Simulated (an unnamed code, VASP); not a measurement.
# ZrC: VASP beside the unnamed code

```
Zr C
1.0
     3.88084   -0.03261   -0.03067
    -1.96866    3.40420    0.03076
    -0.03723    0.02162    4.69002
Zr C
2 2
Direct
  0.66898 0.33063 0.07292
  0.33325 0.66436 0.55238
  0.66732 0.33963 0.56356
  0.33045 0.66537 0.06154
```

Change from the starting cell: all atoms moved at random (sigma 0.03 Å), cell strained at random (1 %).

Alike in both runs: task single point; functional PBE; k mesh 12 × 12 × 6; occupations gaussian, width 0.05 eV; no spin polarisation.

|  | VASP | unnamed code |
| --- | --- | --- |
| version | VASP 6.6.1 | unnamed code |
| potentials or method | VASP PAW PBE potentials, release 64 (Zr_sv, C) | scalar-relativistic, plane waves, PAW |
| plane-wave cutoff (eV) | 520 | 420 |
| valence electrons in the cell | 32 | 32 |

The unnamed code gave:

| Quantity | Value |
| --- | --- |
| gap on the k mesh at the Fermi level (eV) | none |
| pressure (GPa) | 0.8 |
| traceless stress, the component that is largest in VASP (GPa) | 2.16 |
| rms of the force components (eV/Å) | 0.562 |

Task: What did VASP give for the same quantities?

Result: gap on the k mesh at the Fermi level (eV): none; pressure (GPa): 1.0; traceless stress, the component that is largest in VASP (GPa): 2.16; rms of the force components (eV/Å): 0.563.

Atom by atom the forces differ by 0.002 eV/Å (rms over components). A gap of «none» marks a metal or a gap that the smearing closes. The functional is the same, so the differences come from potentials, cutoffs and numerics.

Cost of the runs:

|  | VASP | unnamed code |
| --- | --- | --- |
| wall time | not given | 19 s |
| run on | 1 core | 2 threads |
| processor | Intel Xeon Platinum 8259CL (Skylake/Cascade Lake) | Arm Neoverse V2 |
| launch command | `mpirun -np 1 vasp_std > vasp.out` | `dft run input.yaml --threads 2 --pin off --max-ram 2662MiB --backend cpu --events-out ev --progress --plain --runs-dir out` |

Each run was timed once on a shared host, so it is rough. A run may also have computed things that aren't shown. The unnamed code was a development build. These times show the scale of the cost.
